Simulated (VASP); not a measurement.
# Si2Ni in VASP: a series of runs, part 2 of 2

VASP 6.6.1. Earlier steps stand in the parts before.

## (3) Single point, PBE

Input file INCAR:

```
SYSTEM = Si2Ni
PREC     = Accurate       ! precision mode
ENCUT    = 520            ! plane-wave cutoff, eV
EDIFF    = 1E-7           ! SCF threshold, eV
ISMEAR   = 0              ! smearing method
SIGMA    = 0.1            ! smearing width, eV
LREAL    = .False.        ! projectors in reciprocal space
LASPH    = .True.         ! aspherical terms in the spheres
NELM     = 60             ! most SCF steps
ALGO     = Normal         ! electronic algorithm
ISIF     = 2              ! what is computed and relaxed
LWAVE    = .False.        ! write WAVECAR
LCHARG   = .False.        ! write CHGCAR
LDIPOL   = .True.       
IDIPOL   = 3            
DIPOL    = 0.5 0.5 0.500
GGA      = PE             ! functional
NBANDS   = 48             ! bands
```

Input file KPOINTS:

```
Automatic mesh
0
Gamma
  9 9 1
  0 0 0
```

Input file POSCAR:

```
Si2Ni
1.0
    3.8514612489      0.0000000000      0.0000000000
   -1.9257306244      3.3354632832      0.0000000000
    0.0000000000      0.0000000000     26.0064672945
Si Ni
8 4
Direct
    0.0000000000      0.0000000000      0.2883898038
    0.3333333333      0.6666666667      0.3488498598
    0.6666666667      0.3333333333      0.4093099159
    0.0000000000      0.0000000000      0.4697699720
    0.3333333333      0.6666666667      0.5302300280
    0.6666666667      0.3333333333      0.5906900841
    0.0000000000      0.0000000000      0.6511501402
    0.3333333333      0.6666666667      0.7116101962
    0.6666666667      0.3333333333      0.3186198318
    0.3333333333      0.6666666667      0.4395399439
    0.0000000000      0.0000000000      0.5604600561
    0.6666666667      0.3333333333      0.6813801682
```

Potentials or basis: VASP PAW PBE potentials, release 64 (Si, Ni).

Started as:

```console
$ cat potpaw_PBE.64/Si/POTCAR potpaw_PBE.64/Ni/POTCAR > POTCAR
$ mpirun -np 1 vasp_std > vasp.out
```

OUTCAR:

```text
SYSTEM = Si2Ni
   PREC = Accurate
   ENCUT = 520
   EDIFF = 1E-7
   ISMEAR = 0
   LREAL = .False.
   LASPH = .True.
   NELM = 60
   ISIF = 2
   GGA = PE

 ion  position               nearest neighbor table
   1  0.000  0.000  0.288-   9 2.36   9 2.36   9 2.36   2 2.72   2 2.72   2 2.72
   2  0.333  0.667  0.349-   9 2.36   9 2.36  10 2.36   9 2.36   1 2.72   1 2.72   1 2.72   3 2.72
                             3 2.72   3 2.72
   3  0.667  0.333  0.409-  10 2.36  10 2.36   9 2.36  10 2.36   2 2.72   4 2.72   2 2.72   4 2.72
                             4 2.72   2 2.72
   4  0.000  0.000  0.470-  11 2.36  10 2.36  10 2.36  10 2.36   5 2.72   5 2.72   5 2.72   3 2.72
                             3 2.72   3 2.72
   5  0.333  0.667  0.530-  10 2.36  11 2.36  11 2.36  11 2.36   4 2.72   4 2.72   4 2.72   6 2.72
                             6 2.72   6 2.72
   6  0.667  0.333  0.591-  11 2.36  11 2.36  11 2.36  12 2.36   5 2.72   7 2.72   5 2.72   7 2.72
                             7 2.72   5 2.72
   7  0.000  0.000  0.651-  12 2.36  12 2.36  12 2.36  11 2.36   8 2.72   8 2.72   8 2.72   6 2.72
                             6 2.72   6 2.72
   8  0.333  0.667  0.712-  12 2.36  12 2.36  12 2.36   7 2.72   7 2.72   7 2.72
   9  0.667  0.333  0.319-   2 2.36   1 2.36   2 2.36   1 2.36   1 2.36   3 2.36   2 2.36
[... 827 lines left out ...]
  --------------------------------------------------------------------------------------
  -------------------------------------------------------------------------------------
  Total       -4.0607695     -4.0607695     -2.7830968     -0.0000000      0.0000000     -0.0000000
  in kB      -19.4740313    -19.4740313    -13.3467596     -0.0000000      0.0000000     -0.0000000
  external PRESSURE =     -17.4316074 kB  Pullay stress =       0.0000000 kB

 VOLUME and BASIS-vectors are now :
 -----------------------------------------------------------------------------
  energy-cutoff  :      520.00
  volume of cell :      334.09
      direct lattice vectors                 reciprocal lattice vectors
     3.851461249  0.000000000  0.000000000     0.259641714  0.149904213  0.000000000
    -1.925730624  3.335463283  0.000000000     0.000000000  0.299808427  0.000000000
     0.000000000  0.000000000 26.006467294     0.000000000  0.000000000  0.038451974

 POSITION                                       TOTAL-FORCE (eV/Angst)
 -----------------------------------------------------------------------------------
      0.00000      0.00000      7.50000        -0.000000     -0.000000      0.698028
     -0.00000      2.22364      9.07235         0.000000     -0.000000     -0.583802
      1.92573      1.11182     10.64470         0.000000      0.000000     -0.259131
      0.00000      0.00000     12.21706         0.000000      0.000000      0.114403
     -0.00000      2.22364     13.78941         0.000000     -0.000000     -0.114403
      1.92573      1.11182     15.36176        -0.000000      0.000000      0.259131
      0.00000      0.00000     16.93411        -0.000000      0.000000      0.583802
     -0.00000      2.22364     18.50647         0.000000      0.000000     -0.698028
      1.92573      1.11182      8.28618         0.000000      0.000000      0.082178
     -0.00000      2.22364     11.43088         0.000000      0.000000     -0.020944
      0.00000      0.00000     14.57559         0.000000     -0.000000      0.020944
      1.92573      1.11182     17.72029        -0.000000      0.000000     -0.082178
 -----------------------------------------------------------------------------------
    total drift:                               -0.000000      0.000000     -0.000000

  FREE ENERGIE OF THE ION-ELECTRON SYSTEM (eV)
  ---------------------------------------------------
  free  energy   TOTEN  =       -67.7800392549 eV

  energy  without entropy=      -67.7614022111  energy(sigma->0) =      -67.77072073

 vacuum level on the upper side and lower side of the slab         6.915         6.915
```

OSZICAR:

```text
N       E                     dE             d eps       ncg     rms          rms(c)
DAV:   1     0.477873994939E+03    0.47787E+03   -0.28661E+04  1152   0.134E+03
DAV:   2    -0.282420988481E+02   -0.50612E+03   -0.48404E+03  1256   0.313E+02
DAV:   3    -0.737727751591E+02   -0.45531E+02   -0.44367E+02  1376   0.119E+02
[... 22 lines left out ...]
DAV:  26    -0.677800355949E+02   -0.15479E-04   -0.11291E-06  1080   0.213E-03    0.717E-04
DAV:  27    -0.677800383075E+02   -0.27126E-05   -0.19405E-07  1088   0.139E-03    0.356E-04
DAV:  28    -0.677800390537E+02   -0.74619E-06   -0.27797E-08   864   0.114E-03    0.168E-04
DAV:  29    -0.677800391970E+02   -0.14334E-06   -0.77625E-09   904   0.590E-04    0.159E-04
DAV:  30    -0.677800392549E+02   -0.57855E-07   -0.32896E-09   816   0.577E-04
   1 F= -.67780039E+02 E0= -.67770721E+02  d E =-.186370E-01
```

stdout:

```text
POSCAR found type information on POSCAR SiNi
 POSCAR found :  2 types and      12 ions
 scaLAPACK will be used
 LDA part: xc-table for (Slater+PW92), standard interpolation
 POSCAR, INCAR and KPOINTS ok, starting setup
 FFT: planning ... GRIDC
 FFT: planning ... GRID_SOFT
 FFT: planning ... GRID
 WAVECAR not read
 entering main loop
```

Run time: 6.1 min. Hardware: 1 thread of Intel Xeon 8481C, shared host; peak memory 0.5 GiB.

What came out:

- Free energy: -67.7800 eV
- Largest force: 0.698 eV/Å
- Band gap on the k mesh: zero (bands 36 and 37 overlap by 1.47 eV)

Forces in eV/Å, atoms in the order of the input:
```
Si   0.000  0.000  0.698
Si   0.000  0.000 -0.584
Si   0.000  0.000 -0.259
Si   0.000  0.000  0.114
Si   0.000  0.000 -0.114
Si   0.000  0.000  0.259
Si   0.000  0.000  0.584
Si   0.000  0.000 -0.698
Ni   0.000  0.000  0.082
Ni   0.000  0.000 -0.021
Ni   0.000  0.000  0.021
Ni   0.000  0.000 -0.082
```

Spin polarisation is off, so any magnetic state and its effect on volume and gap are missing.

## (4) Single point, PBE

Input file INCAR:

```
SYSTEM = Si2Ni
ALGO = Normal
DIPOL = 0.5 0.5 0.500
EDIFF = 1E-6
ENCUT = 520
GGA = PE
IDIPOL = 3
ISIF = 2
ISMEAR = 0
LASPH = .TRUE.
LCHARG = .FALSE.
LDIPOL = .TRUE.
LREAL = .FALSE.
LWAVE = .FALSE.
NBANDS = 48
NELM = 80
PREC = Accurate
SIGMA = 0.1
```

Input file KPOINTS:

```
k-points
0
G
  9 9 1
  0 0 0
```

Input file POSCAR:

```
Si2Ni
1.0
    3.8514612489      0.0000000000      0.0000000000
   -1.9257306244      3.3354632832      0.0000000000
    0.0000000000      0.0000000000     26.0064672945
Si Ni
8 4
Direct
    0.0000000000      0.0000000000      0.2927794642
    0.3333333333      0.6666666667      0.3478342780
    0.6666666667      0.3333333333      0.4090075522
    0.0000000000      0.0000000000      0.4701934141
    0.3333333333      0.6666666667      0.5298065879
    0.6666666667      0.3333333333      0.5909924490
    0.0000000000      0.0000000000      0.6521657225
    0.3333333333      0.6666666667      0.7072205323
    0.6666666667      0.3333333333      0.3198193555
    0.3333333333      0.6666666667      0.4391322484
    0.0000000000      0.0000000000      0.5608677526
    0.6666666667      0.3333333333      0.6801806433
```

Started as:

```console
$ cat potpaw_PBE.64/Si/POTCAR potpaw_PBE.64/Ni/POTCAR > POTCAR
$ mpirun -np 1 vasp_std > vasp.out
```

Wall time 5.8 min (1 thread of Intel Xeon 8481C, shared host); peak memory 0.49 GiB.

Results (log left out):

* Free energy: -67.8850 eV
* Largest force: 0.012 eV/Å
* Band gap on the k mesh: zero (bands 36 and 37 overlap by 1.46 eV)

Forces on the atoms (eV/Å):
```
Si   0.000  0.000  0.011
Si   0.000  0.000 -0.012
Si   0.000  0.000  0.012
Si   0.000  0.000  0.003
Si   0.000  0.000 -0.003
Si   0.000  0.000 -0.012
Si   0.000  0.000  0.012
Si   0.000  0.000 -0.011
Ni   0.000  0.000 -0.004
Ni   0.000  0.000 -0.003
Ni   0.000  0.000  0.003
Ni   0.000  0.000  0.004
```

Levels at points of the mesh, in eV from the Fermi level:
```csv
k point,band 32,band 33,band 34,band 35,band 36,band 37,band 38,band 39,band 40,band 41
"(0.00, 0.00, 0.00)",-0.06,0.56,0.81,0.81,1.13,1.39,1.67,1.77,1.77,1.89
```

Spin polarisation is off, so any magnetic state and its effect on volume and gap are missing.

## (5) Overview

| task | cell | gap on the mesh (eV) | largest force (eV/Å) |
| --- | --- | --- | --- |
| relaxation of the atoms | atoms relaxed from a = 3.851, b = 3.851, c = 26.006 Å, angles 90.0, 90.0, 120.0°, 12 atoms, atomic positions A | none | 0.01 |
| single point | a = 3.851, b = 3.851, c = 26.006 Å, angles 90.0, 90.0, 120.0°, 12 atoms, atomic positions A | none | 0.70 |
| single point | a = 3.851, b = 3.851, c = 26.006 Å, angles 90.0, 90.0, 120.0°, 12 atoms, atomic positions B | none | 0.01 |

Alike in all rows: level PBE; potentials or basis VASP PAW PBE potentials, release 64 (Si, Ni); no spin polarisation; k mesh 9 × 9 × 1; cutoff (eV) 520; smearing gaussian 0.1 eV.

Absolute energies hang on the potentials; compare differences alone.
